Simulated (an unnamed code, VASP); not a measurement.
AlGa3N4 in VASP and in the unnamed code

File POSCAR:

```
AlGa3N4
1.0
    5.1389202019      0.0000000000      0.0000171885
    0.0000000000      3.1634143063      0.0000000000
   -0.0036943786      0.0000000000      5.4769945779
Al Ga N
1 3 4
Direct
    0.0005828853      0.5013700701      0.6672982354
    0.4991712869      0.4982639857      0.3350606988
    0.4992511917      0.0142251364      0.8314570704
    0.9998609984     -0.0132010118      0.1661913851
    0.1194130440      0.4895577975      0.3406010344
    0.1173310426      0.0013834609      0.8259310373
    0.6202395499     -0.0013586252      0.1661937141
    0.6317500112      0.5113218065      0.6672678245
```

File INCAR.step1:

```
ALGO     = Normal         # electronic algorithm
EDIFF    = 1E-4           # SCF threshold, eV
ENCUT    = 520            # plane-wave cutoff, eV
GGA      = PE             # functional
ISMEAR   = 0              # smearing method
LASPH    = T              # aspherical terms in the spheres
LCHARG   = F              # write CHGCAR
LREAL    = F              # projectors in reciprocal space
LWAVE    = T              # write WAVECAR
NBANDS   = 41             # bands
NELM     = 60             # most SCF steps
PREC     = Accurate       # precision mode
SIGMA    = 0.05           # smearing width, eV
```

INCAR.step2

```
ALGO     = Normal         # electronic algorithm
EDIFF    = 1E-6           # SCF threshold, eV
ENCUT    = 520            # plane-wave cutoff, eV
ISIF     = 2              # what is computed and relaxed
ISMEAR   = 0              # smearing method
ISTART   = 1            
LASPH    = T              # aspherical terms in the spheres
LCHARG   = F              # write CHGCAR
LMIXTAU  = T            
LREAL    = F              # projectors in reciprocal space
LWAVE    = F              # write WAVECAR
METAGGA  = R2SCAN         # meta-GGA
NBANDS   = 41             # bands
NELM     = 60             # most SCF steps
PREC     = Accurate       # precision mode
SIGMA    = 0.05           # smearing width, eV
```

KPOINTS

```
k-points
0
Gamma
  6 8 4
```

Input for the unnamed code:

```yaml
crystal:
  lattice:
    - [5.1389202019, 0.0, 1.71885e-05]
    - [0.0, 3.1634143063, 0.0]
    - [-0.0036943786, 0.0, 5.4769945779]
  atoms:
    - { symbol: Al, position: [0.0005828853, 0.5013700701, 0.6672982354] }
    - { symbol: Ga, position: [0.4991712869, 0.4982639857, 0.3350606988] }
    - { symbol: Ga, position: [0.4992511917, 0.0142251364, 0.8314570704] }
    - { symbol: Ga, position: [0.9998609984, -0.0132010118, 0.1661913851] }
    - { symbol: "N", position: [0.119413044, 0.4895577975, 0.3406010344] }
    - { symbol: "N", position: [0.1173310426, 0.0013834609, 0.8259310373] }
    - { symbol: "N", position: [0.6202395499, -0.0013586252, 0.1661937141] }
    - { symbol: "N", position: [0.6317500112, 0.5113218065, 0.6672678245] }
basis:
  ecutwfc: 500
kpoints:
  mp_grid: { grid: [6, 8, 4] }
hamiltonian:
  xc: r2scan
scf:
  occupations: { method: gaussian, width: 0.05 }
output:
  forces: true
  stress: true
  eigenvalues: true
```

Change from the starting cell: mode 4 (143.8 1/cm) frozen in, largest displacement +0.045 Å.

Alike in both runs: task single point; functional r2SCAN; k mesh 6 × 8 × 4; occupations gaussian, width 0.05 eV; no spin polarisation.

```csv
,VASP,unnamed code
version,VASP 6.6.1,unnamed code
potentials or method,"VASP PAW PBE potentials, release 64 (Al, Ga_d, N)","scalar-relativistic, plane waves, PAW"
plane-wave cutoff (eV),520,500
valence electrons in the cell,62,62
```

The unnamed code gave:

```
gap on the k mesh at the Fermi level (eV)                     : 2.88
least direct gap on the mesh (eV)                             : 2.88
pressure (GPa)                                                : 0.0
traceless stress, the component that is largest in VASP (GPa) : -0.13
rms of the force components (eV/Å)                            : 0.068
```

Q: What did VASP give for the same quantities?

A: gap on the k mesh at the Fermi level (eV): 2.88; least direct gap on the mesh (eV): 2.88; pressure (GPa): 0.7; traceless stress, the component that is largest in VASP (GPa): -0.15; rms of the force components (eV/Å): 0.074.

VASP's potentials were made for PBE, not for r2SCAN. Atom by atom the forces differ by 0.029 eV/Å (rms over components).

Run times:

|  | VASP | unnamed code |
| --- | --- | --- |
| wall time | not given | 9.1 s |
| run on | 1 core | 2 threads |
| processor | Intel Xeon 6975P-C (Granite Rapids) | AMD EPYC 9R45 (Zen 5) |
| launch command | `mpirun -np 1 vasp_std > vasp.out` | `dft run input.yaml --threads 2 --pin off --max-ram 5120MiB --backend cpu --events-out ev --progress --plain --runs-dir out` |

Each run was timed once on a host shared with other jobs, which can slow it. A time includes anything else that the run computed. The unnamed code was a development build.
